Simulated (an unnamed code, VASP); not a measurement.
## Two plane-wave programs on Be2SbP3

```
Be Sb P
1.0
     3.17885   -3.34560    0.00000
     3.17885    3.34560    0.00000
     0.00000    0.00000    7.66981
Be Sb P
2 1 3
Cartesian
  3.1789 -1.6444 0.2789
  3.1789 1.6444 0.2789
  0.0000 0.0000 2.3203
  0.0000 0.0000 6.4849
  4.6479 0.0000 0.3476
  1.7098 0.0000 0.3476
```

Alike in both runs: functional PBE; k mesh 8 × 8 × 6; occupations gaussian, width 0.01 eV; no spin polarisation.

The unnamed code relaxed the structure, and its values are those at the end. VASP's run is a single point on that final structure, the one shown.

|  | VASP | unnamed code |
| --- | --- | --- |
| version | VASP 6.6.1 | unnamed code |
| potentials or method | VASP PAW PBE potentials, release 64 (Be, Sb, P) | scalar-relativistic, plane waves, PAW |
| plane-wave cutoff (eV) | 520 | 420 |
| valence electrons in the cell | 24 | 34 |

```csv
,VASP,unnamed code,unnamed code less VASP
gap on the k mesh at the Fermi level (eV),none,none,-
pressure (GPa),0.0,0.0,+0.03
rms of the force components (eV/Å),0.024,0.001,-0.0227
```

A gap of «none» marks a metal or a gap that the smearing closes. VASP's potentials hold 24 valence electrons a cell and the unnamed code's 34, so a difference there can come from the potentials and not from the codes. The unnamed code's warnings: xc potential rough in thin density.

Neither program's run includes spin-orbit coupling.

Run times:

- unnamed code: 115 s of wall time on 1 thread of an Intel Xeon 6975P-C (Granite Rapids), started by `dft run input.yaml --threads 1 --pin off --max-ram 2560MiB --backend cpu --events-out ev --progress --plain --runs-dir out`.

Each time is that of a single run on a host shared with other jobs, which can slow it. The unnamed code's time covers its whole relaxation, of 7 steps. The unnamed code was a development build.
